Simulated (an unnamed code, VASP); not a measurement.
## Two plane-wave programs on InAs

```
In As
1.0
    -0.01902    3.03227    3.05130
     3.03227   -0.01902    3.05130
     3.01325    3.01325    0.00000
In As
1 1
Direct
  0.99892 0.99892 0.00108
  0.25108 0.25108 0.24892
```

Change from the starting cell: strained cell.

Alike in both runs: functional PBEsol; k mesh 10 × 10 × 10; occupations gaussian, width 0.1 eV; no spin polarisation.

The unnamed code relaxed the structure, and its values are those at the end. VASP's run is a single point on that final structure, the one shown.

|  | VASP | unnamed code |
| --- | --- | --- |
| version | VASP 6.6.1 | unnamed code |
| potentials or method | VASP PAW PBE potentials, release 64 (In_d, As), cutoff 500 eV | scalar-relativistic, plane waves, PAW |
| valence electrons in the cell | 18 | 28 |

|  | VASP | unnamed code | unnamed code less VASP |
| --- | --- | --- | --- |
| gap on the k mesh at the Fermi level (eV) | none | none | - |
| pressure (GPa) | 0.4 | 0.3 | -0.09 |

VASP's potentials were made for PBE, not for PBEsol. A gap of «none» marks a metal or a gap that the smearing closes. With one functional, cell and mesh, what is left measures potentials, basis and numerics. VASP's potentials hold 18 valence electrons a cell and the unnamed code's 28, so a difference there can come from the potentials and not from the codes. The unnamed code's warnings: stress scf threshold loose.

Run times:

|  | unnamed code | VASP |
| --- | --- | --- |
| wall time | 21 s | not given |
| run on | 4 threads | 1 core |
| processor | Intel Xeon Platinum 8259CL (Skylake/Cascade Lake) | Intel Xeon 8259CL |
| launch command | `dft run input.yaml --threads 4 --pin off --max-ram 8192MiB --backend cpu --events-out ev --progress --plain --runs-dir out` | `mpirun -np 1 vasp_std > vasp.out` |

Each run was timed once on a shared host, so it is rough. The unnamed code's time covers its whole relaxation, of 4 steps. The unnamed code was a development build. These times show the scale of the cost.
